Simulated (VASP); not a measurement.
# CoO (P6_3mc) in VASP: single point with r2SCAN

Aim: the single point of CoO with r2SCAN.

Everything below comes from runs of VASP 6.6.1. Logs are shortened: lines on timing, memory, paths and dates and some standing lists are left out, and cuts for length are marked.

## Step 1: The cell of the first run

Symmetry: P6_3mc, No. 186, hexagonal system. The conventional cell has a = 2.714 Å, b = 2.714 Å, c = 5.933 Å, α = 90.00°, β = 90.00°, γ = 120.00°. Within 2.5 Å of Co (site symmetry 3m) lie 4 O at 1.85 to 1.98 Å. Within 2.5 Å of O (site symmetry 3m) lie 4 Co at 1.85 to 1.98 Å.

## Step 2: Single point, r2SCAN

POSCAR reads:

```
CoO
1.0
    2.7137925099      0.0000000000      0.0000000000
   -1.3568962550      2.3502132541      0.0000000000
    0.0000000000      0.0000000000      5.9330618283
Co O
2 2
Direct
    0.0000000000      0.0000000000      0.0202692950
    0.3333333333      0.6666666667      0.5202662298
    0.0000000000      0.0000000000      0.3547322182
    0.3333333333      0.6666666667      0.8547332570
```

INCAR.step1 reads:

```
SYSTEM = CoO
PREC = Accurate
ENCUT = 770
ISMEAR = 0
SIGMA = 0.02
LREAL = .FALSE.
LASPH = .TRUE.
NELM = 120
NBANDS = 31
GGA = PE
ALGO = Normal
EDIFF = 1E-5
LWAVE = .TRUE.
LCHARG = .FALSE.
GGA_COMPAT = .FALSE.
```

INCAR.step2 reads:

```
SYSTEM = CoO
PREC = Accurate
ENCUT = 770
EDIFF = 1E-6
ISMEAR = 0
SIGMA = 0.02
LREAL = .FALSE.
LASPH = .TRUE.
NELM = 120
ALGO = Normal
ISIF = 2
LWAVE = .FALSE.
LCHARG = .FALSE.
METAGGA = R2SCAN
LMIXTAU = .TRUE.
NBANDS = 31
ISTART = 1
GGA_COMPAT = .FALSE.
```

KPOINTS reads:

```
regular mesh
0
G
  12 12 6
  0 0 0
```

Potentials or basis: VASP PAW PBE potentials, release 64 (Co_sv, O).

Run with:

```console
cat potpaw_PBE.64/Co_sv/POTCAR potpaw_PBE.64/O/POTCAR > POTCAR
cp INCAR.step1 INCAR
mpirun -np 1 vasp_std > vasp.out
cp INCAR.step2 INCAR
mpirun -np 1 vasp_std > vasp.out
```

OUTCAR:

```text
SYSTEM = CoO
   PREC = Accurate
   ENCUT = 770
   EDIFF = 1E-6
   ISMEAR = 0
   LREAL = .FALSE.
   LASPH = .TRUE.
   NELM = 120
   ISIF = 2
   METAGGA = R2SCAN
   ISTART = 1

 ion  position               nearest neighbor table
   1  0.000  0.000  0.020-   4 1.85   4 1.85   4 1.85   3 1.98
   2  0.333  0.667  0.520-   3 1.85   3 1.85   3 1.85   4 1.98
   3  0.000  0.000  0.355-   2 1.85   2 1.85   2 1.85   1 1.98
   4  0.333  0.667  0.855-   1 1.85   1 1.85   1 1.85   2 1.98

  LATTYP: Found a hexagonal cell.
 ALAT       =     2.7137925099
 C/A-ratio  =     2.1862621430

  Lattice vectors:

 A1 = (   2.7137925099,   0.0000000000,   0.0000000000)
 A2 = (  -1.3568962550,   2.3502132541,   0.0000000000)
 A3 = (   0.0000000000,   0.0000000000,   5.9330618283)

Analysis of symmetry for initial positions (statically):
=====================================================================
 Subroutine PRICEL returns:
 Original cell was already a primitive cell.

 Routine SETGRP: Setting up the symmetry group for a
 hexagonal supercell.

 Subroutine GETGRP returns: Found 12 space group operations
 (whereof  6 operations were pure point group operations)
 out of a pool of 24 trial point group operations.

The static configuration has the point symmetry C_3v.
 The point group associated with its full space group is C_6v.

Analysis of symmetry for dynamics (positions and initial velocities):
=====================================================================
 Subroutine PRICEL returns:
 Original cell was already a primitive cell.

 Routine SETGRP: Setting up the symmetry group for a
 hexagonal supercell.

 Subroutine GETGRP returns: Found 12 space group operations
 (whereof  6 operations were pure point group operations)
 out of a pool of 24 trial point group operations.

The dynamic configuration has the point symmetry C_3v.
 The point group associated with its full space group is C_6v.

 Subroutine INISYM returns: Found 12 space group operations
 (whereof  6 operations are pure point group operations),
 and found     1 'primitive' translations

----------------------------------------------------------------------------------------

                                     Primitive cell

  volume of cell :      37.8410

  direct lattice vectors                    reciprocal lattice vectors
     2.713792510  0.000000000  0.000000000     0.368488009  0.212746651  0.000000000
    -1.356896255  2.350213254  0.000000000     0.000000000  0.425493303  0.000000000
     0.000000000  0.000000000  5.933061828     0.000000000  0.000000000  0.168547038

  length of vectors
     2.713792510  2.713792510  5.933061828     0.425493303  0.425493303  0.168547038

  position of ions in fractional coordinates (direct lattice)
     0.000000000  0.000000000  0.020269295
     0.333333333  0.666666667  0.520266230
     0.000000000  0.000000000  0.354732218
     0.333333333  0.666666667  0.854733257

  ion indices of the primitive-cell ions
   primitive index   ion index
                 1           1
                 2           2
                 3           3
                 4           4

----------------------------------------------------------------------------------------

 KPOINTS: regular mesh

Automatic generation of k-mesh.
 Grid dimensions read from file:
 generate k-points for:   12   12    6

 Generating k-lattice:

  Cartesian coordinates                     Fractional coordinates (reciprocal lattice)
     0.030707334  0.017728888  0.000000000     0.083333333 -0.000000000  0.000000000
     0.000000000  0.035457775  0.000000000     0.000000000  0.083333333  0.000000000
     0.000000000  0.000000000  0.028091173     0.000000000  0.000000000  0.166666667

  Length of vectors
     0.035457775  0.035457775  0.028091173

  Shift w.r.t. Gamma in fractional coordinates (k-lattice)
     0.000000000  0.000000000  0.000000000

 Subroutine IBZKPT returns following result:
 ===========================================

 Found     76 irreducible k-points:

 Following reciprocal coordinates:
            Coordinates               Weight
  0.000000  0.000000  0.000000      1.000000
  0.083333  0.000000  0.000000      6.000000
  0.166667 -0.000000  0.000000      6.000000
  0.250000  0.000000  0.000000      6.000000
  0.333333 -0.000000  0.000000      6.000000
  0.416667 -0.000000  0.000000      6.000000
[... 16 lines left out ...]
  0.250000  0.000000  0.166667     12.000000
  0.333333 -0.000000  0.166667     12.000000
 [... further k-points ...]
   k-points           NKPTS =     76   k-points in BZ     NKDIM =     76   number of bands    NBANDS=     31
   number of dos      NEDOS =    301   number of ions     NIONS =      4
   total plane-waves  NPLWV =  42336
   dimension x,y,z NGX =    28 NGY =   28 NGZ =   54
   dimension x,y,z NGXF=    56 NGYF=   56 NGZF=  108
   ions per type =               2   2
   NGX,Y,Z   is equivalent  to a cutoff of  17.15, 17.15, 15.13 a.u.
   NGXF,Y,Z  is equivalent  to a cutoff of  34.31, 34.31, 30.26 a.u.
 SYSTEM =  CoO
   PREC   = accura    normal or accurate (medium, high low for compatibility)
   ISTART =      1    job   : 0-new  1-cont  2-samecut
   ICHARG =      0    charge: 1-file 2-atom 10-const
   ISPIN  =      1    spin polarized calculation?
   LNONCOLLINEAR =      F non collinear calculations
   LSORBIT =      F    spin-orbit coupling
   LASPH  =      T    aspherical Exc in radial PAW
   ENCUT  =  770.0 eV  56.59 Ry    7.52 a.u.   6.14  6.14 13.42*2*pi/ulx,y,z
   NELM   =    120;   NELMIN=  2; NELMDL=  0     # of ELM steps
   EDIFF  = 0.1E-05   stopping-criterion for ELM
   LREAL  =      F    real-space projection
[... 7 lines left out ...]
   TEBEG  =    0.0;   TEEND  =   0.0 temperature during run
   PSTRESS=    0.0 pullay stress
   NELECT =      46.0000    total number of electrons
   NUPDOWN=      -1.0000    fix difference up-down
   EMIN   =  10.00;   EMAX   =-10.00  energy-range for DOS
   EFERMI =   0.00;   METHOD = LEGACY
   ISMEAR =     0;   SIGMA  =   0.02  broadening in eV -4-tet -1-fermi 0-gaus
   EFERMI_NEDOS =   21; number of points for ismear=-14 and -15
   IALGO  =     38    algorithm
   IMIX   =      4    mixing-type and parameters
     AMIX     =   0.40;   BMIX     =  1.00
     AMIX_MAG =   1.60;   BMIX_MAG =  1.00
  volume/ion in A,a.u.               =       9.46        63.84
  Fermi-wavevector in a.u.,A,eV,Ry     =   1.747189  3.301708 41.534081  3.052669
  Thomas-Fermi vector in A             =   2.818538
   LORBIT       =      0    0 simple, 1 ext, 2 COOP (PROOUT), +10 PAW based schemes
   METAGGA = R2SCAN    functional components
   LHFCALC =     F    Hartree Fock is set to
   AEXX    =    0.0000 exact exchange contribution
   IVDW    =     0    specifies the selected vdW correction
   LEPSILON=     F    determine dielectric tensor
   LRPA    =     F    only Hartree local field effects (RPA)
 non-spin polarized calculation
 Gauss-broadening in eV      SIGMA  =   0.02
  energy-cutoff  :      770.00
  volume of cell :       37.84
 maximum number of plane-waves:      1860
 NGX is ok and might be reduce to    28
   NGX = 13   NGY = 13   NGZ = 27

 number of electron      45.9999998 magnetization

 Free energy of the ion-electron system (eV)
  ---------------------------------------------------
  ext. energy  EPLUGINS =         0.00000000
  ---------------------------------------------------
  free energy    TOTEN  =       -40.93765273 eV

  energy without entropy =      -40.93700460  energy(sigma->0) =      -40.93732867

 E-fermi :   8.8672     XC(G=0): -13.5048

 val. band max:        8.8627619505   @ k =   0.1667   0.0833   0.1667
 cond. band min:       8.8784915716   @ k =   0.2500   0.1667   0.1667
 fundamental gap:      0.0157296211
 Fermi energy:         8.8672460890

 k-point     1 :       0.0000    0.0000    0.0000
  band No.  band energies     occupation
      1     -89.9032      2.00000
      2     -89.9021      2.00000
      3     -51.8065      2.00000
      4     -51.8065      2.00000
      5     -51.8052      2.00000
      6     -51.8052      2.00000
[... 23 lines left out ...]
     30      22.0857      0.00000
     31      27.7159      0.00000

 k-point     2 :       0.0833    0.0000    0.0000
  band No.  band energies     occupation
      1     -89.9023      2.00000
      2     -89.9013      2.00000
      3     -51.8141      2.00000
      4     -51.8127      2.00000
      5     -51.8083      2.00000
      6     -51.8069      2.00000
[... 23 lines left out ...]
     30      22.4070      0.00000
     31      27.0481      0.00000

 k-point     3 :       0.1667   -0.0000    0.0000
  band No.  band energies     occupation
      1     -89.9001      2.00000
      2     -89.8991      2.00000
      3     -51.8347      2.00000
      4     -51.8333      2.00000
      5     -51.8133      2.00000
      6     -51.8118      2.00000
[... 23 lines left out ...]
     30      23.1868      0.00000
     31      25.1494      0.00000

 k-point     4 :       0.2500    0.0000    0.0000
  band No.  band energies     occupation
      1     -89.8969      2.00000
      2     -89.8961      2.00000
      3     -51.8626      2.00000
      4     -51.8612      2.00000
      5     -51.8201      2.00000
      6     -51.8184      2.00000
[... 23 lines left out ...]
     30      22.6341      0.00000
     31      24.1565      0.00000

 k-point     5 :       0.3333   -0.0000    0.0000
  band No.  band energies     occupation
      1     -89.8938      2.00000
      2     -89.8930      2.00000
      3     -51.8904      2.00000
      4     -51.8890      2.00000
      5     -51.8269      2.00000
      6     -51.8250      2.00000
[... 23 lines left out ...]
     30      21.5568      0.00000
     31      22.7120      0.00000
[... 542 lines left out ...]
     30      22.0662      0.00000
     31      27.2604      0.00000

 k-point    22 :       0.1667   -0.0000    0.1667
  band No.  band energies     occupation
      1     -89.9000      2.00000
      2     -89.8991      2.00000
      3     -51.8346      2.00000
      4     -51.8334      2.00000
      5     -51.8132      2.00000
      6     -51.8119      2.00000
[... 23 lines left out ...]
     30      22.8224      0.00000
     31      25.1537      0.00000

 k-point    23 :       0.2500    0.0000    0.1667
  band No.  band energies     occupation
      1     -89.8969      2.00000
      2     -89.8961      2.00000
      3     -51.8625      2.00000
      4     -51.8613      2.00000
      5     -51.8200      2.00000
      6     -51.8185      2.00000
[... 23 lines left out ...]
     30      22.6385      0.00000
     31      23.7752      0.00000

 k-point    24 :       0.3333   -0.0000    0.1667
  band No.  band energies     occupation
      1     -89.8938      2.00000
      2     -89.8931      2.00000
      3     -51.8903      2.00000
      4     -51.8891      2.00000
      5     -51.8268      2.00000
      6     -51.8251      2.00000
[... 23 lines left out ...]
     30      21.5252      0.00000
     31      22.7791      0.00000

 [... further k-points ...]

------------------------ aborting loop because EDIFF is reached ----------------------------------------

  FORCE on cell =-STRESS in cart. coord.  units (eV):
  Direction    XX          YY          ZZ          XY          YZ          ZX
  --------------------------------------------------------------------------------------
  -------------------------------------------------------------------------------------
  Total       -0.0165723     -0.0165723     -0.2063191      0.0000000      0.0000000     -0.0000000
  in kB       -0.7016644     -0.7016644     -8.7354908      0.0000000      0.0000000     -0.0000000
  external PRESSURE =      -3.3796065 kB  Pullay stress =       0.0000000 kB

 VOLUME and BASIS-vectors are now :
 -----------------------------------------------------------------------------
  energy-cutoff  :      770.00
  volume of cell :       37.84
      direct lattice vectors                 reciprocal lattice vectors
     2.713792510  0.000000000  0.000000000     0.368488009  0.212746651  0.000000000
    -1.356896255  2.350213254  0.000000000     0.000000000  0.425493303  0.000000000
     0.000000000  0.000000000  5.933061828     0.000000000  0.000000000  0.168547038

 POSITION                                       TOTAL-FORCE (eV/Angst)
 -----------------------------------------------------------------------------------
      0.00000      0.00000      0.12026         0.000000     -0.000000      0.024379
     -0.00000      1.56681      3.08677        -0.000000      0.000000      0.024379
      0.00000      0.00000      2.10465         0.000000      0.000000     -0.024379
     -0.00000      1.56681      5.07119        -0.000000     -0.000000     -0.024379
 -----------------------------------------------------------------------------------
    total drift:                               -0.000001      0.000000     -0.028314

  FREE ENERGIE OF THE ION-ELECTRON SYSTEM (eV)
  ---------------------------------------------------
  free  energy   TOTEN  =       -40.9376527343 eV

  energy  without entropy=      -40.9370046013  energy(sigma->0) =      -40.93732867
```

It took 5 min on 1 thread of Intel Xeon 6975P-C (Granite Rapids), shared host; peak memory 0.29 GiB.

Results:

* Free energy: -40.9377 eV
* Pressure: -0.3 GPa
* Largest force: 0.024 eV/Å
* Band gap on the k mesh: zero (bands 23 and 24 overlap by 1.35 eV)

Forces on the atoms (eV/Å):
```
Co   0.000  0.000  0.024
Co   0.000  0.000  0.024
O    0.000  0.000 -0.024
O    0.000  0.000 -0.024
```

Levels at points of the mesh, in eV from the Fermi level:
| k point | band 19 | band 20 | band 21 | band 22 | band 23 | band 24 | band 25 | band 26 | band 27 | band 28 |
| --- | --- | --- | --- | --- | --- | --- | --- | --- | --- | --- |
| (0.00, 0.00, 0.00) | -1.86 | -1.44 | -1.44 | -0.73 | 0.48 | 0.48 | 1.54 | 1.54 | 1.90 | 5.76 |
| (0.50, 0.00, 0.00) | -1.33 | -1.02 | -0.94 | -0.93 | -0.34 | -0.13 | 0.14 | 1.39 | 6.98 | 7.92 |
| (0.00, 0.00, 0.50) | -1.67 | -1.67 | -1.27 | -1.27 | 1.04 | 1.04 | 1.04 | 1.04 | 3.42 | 3.42 |
| (0.50, 0.00, 0.50) | -1.09 | -1.09 | -0.96 | -0.96 | -0.21 | -0.21 | 0.77 | 0.77 | 6.84 | 6.84 |

Caveat: the PAW data sets were made with another functional, which shifts forces and pressure a little; the run has no spin polarisation; semilocal functionals often make such compounds metallic where correlation or magnetic order opens a gap, which also shifts bond lengths. Spin polarisation is off, so any magnetic state and its effect on volume and gap are missing.
